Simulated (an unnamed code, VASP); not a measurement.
## Te2Mo in VASP and in the unnamed code

```
Te Mo
1.0
     3.34389   -3.45892    0.00000
     3.34389    3.45892    0.00000
     0.00000    0.00000    4.47162
Te Mo
2 1
Direct
  0.00000 0.50000 0.00000
  0.50000 0.00000 0.00000
  0.00000 0.00000 0.00000
```

Alike in both runs: task relaxation of cell and atoms; functional PBE; k mesh 4 × 4 × 4; occupations gaussian, width 0.1 eV; no spin polarisation.

|  | VASP | unnamed code |
| --- | --- | --- |
| version | VASP 6.6.1 | unnamed code |
| potentials or method | VASP PAW PBE potentials, release 64 (Te, Mo_sv), cutoff 600 eV | scalar-relativistic, plane waves, PAW |
| valence electrons in the cell | 26 | 46 |

|  | VASP | unnamed code | unnamed code less VASP |
| --- | --- | --- | --- |
| gap on the k mesh at the Fermi level, each at its own relaxed structure (eV) | none | none | - |
| relaxed volume (Å³/atom) | 29.03 | 30.15 | +1.126 |
| relaxed cell length with the largest relative difference (Å) | 3.005 | 3.282 | +0.2770 |

A gap of «none» marks a metal or a gap that the smearing closes. One of these differences is far larger than is usual between the two programs; its cause wasn't traced. VASP's potentials hold 26 valence electrons a cell and the unnamed code's 46, so a difference there can come from the potentials and not from the codes.

Neither program's run includes spin-orbit coupling. Noted on VASP's run: the volume moved by over 15 %.

Run times:

- unnamed code: 40 s of wall time on 1 thread of an Arm Neoverse V1, started by `dft run input.yaml --threads 1 --pin off --max-ram 2560MiB --backend cpu --events-out ev --progress --plain --runs-dir out`.

Each run was timed once on a host shared with other jobs, which can slow it. The unnamed code's time covers its whole relaxation, of 10 steps. The unnamed code was a development build. These times show the scale of the cost.
